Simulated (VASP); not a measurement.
Wanted: the native input for a VASP 6.6.1 run.

```
Task                   : single point
Functional             : PBE
Potentials or basis    : VASP PAW PBE potentials, release 64 (Si, Sn_d)
Cutoff                 : 500 eV
k mesh                 : 3 × 3 × 3
Occupations            : gaussian, width 0.2 eV
Spin                   : no spin polarisation
Dipole correction      : no
Further INCAR settings : ALGO = Normal; EDIFF = 1e-06; NBANDS = 43
```

The structure of Si3Sn4 lies in POSCAR:

```
Si3Sn4
1.0
    5.9402975296      0.0000000029      0.0000000000
   -2.9701487673      5.1444485652      0.0000000000
    0.0000000000      0.0000000000      5.5512356514
Si Sn
3 4
Direct
    0.3333333333      0.6666666667      0.5000000000
    0.6666666667      0.3333333333      0.5000000000
    0.0000000000      0.0000000000      0.0000000000
    0.0000000000      0.0000000000      0.5000000000
    0.5000000000      0.0000000000      0.0000000000
    0.0000000000      0.5000000000      0.0000000000
    0.5000000000      0.5000000000      0.0000000000
```

The cell was generated, and may not be a known phase.

The input as run:

INCAR

```
SYSTEM = Si3Sn4
PREC = Accurate
ENCUT = 500
EDIFF = 1E-6
ISMEAR = 0
SIGMA = 0.2
LREAL = .False.
LASPH = .True.
NELM = 120
ALGO = Normal
ISIF = 2
LWAVE = .False.
LCHARG = .True.
GGA = PE
LELF = .True.
LVHAR = .True.
NBANDS = 43
GGA_COMPAT = .False.
```

KPOINTS

```
Automatic mesh
0
Gamma
  3 3 3
  0 0 0
```

Potentials or basis: VASP PAW PBE potentials, release 64 (Si, Sn_d).

Launch:

```sh
$ cat potpaw_PBE.64/Si/POTCAR potpaw_PBE.64/Sn_d/POTCAR > POTCAR
$ mpirun -np 1 vasp_std > vasp.out
```

Results of the run:

```yaml
Pressure: 0.3 GPa
Band_gap_on_the_k_mesh: zero (bands 34 and 35 overlap by 1.71 eV)
```

Caveat: the k points lie up to 0.41 Å⁻¹ apart, too coarse for converged energies and pressures of a metal; spin-orbit coupling is left out, which moves the levels of the heavy elements.

Run time: 48 s on 1 thread of Intel Xeon 8481C, with other jobs on the host, peak memory 0.29 GiB.
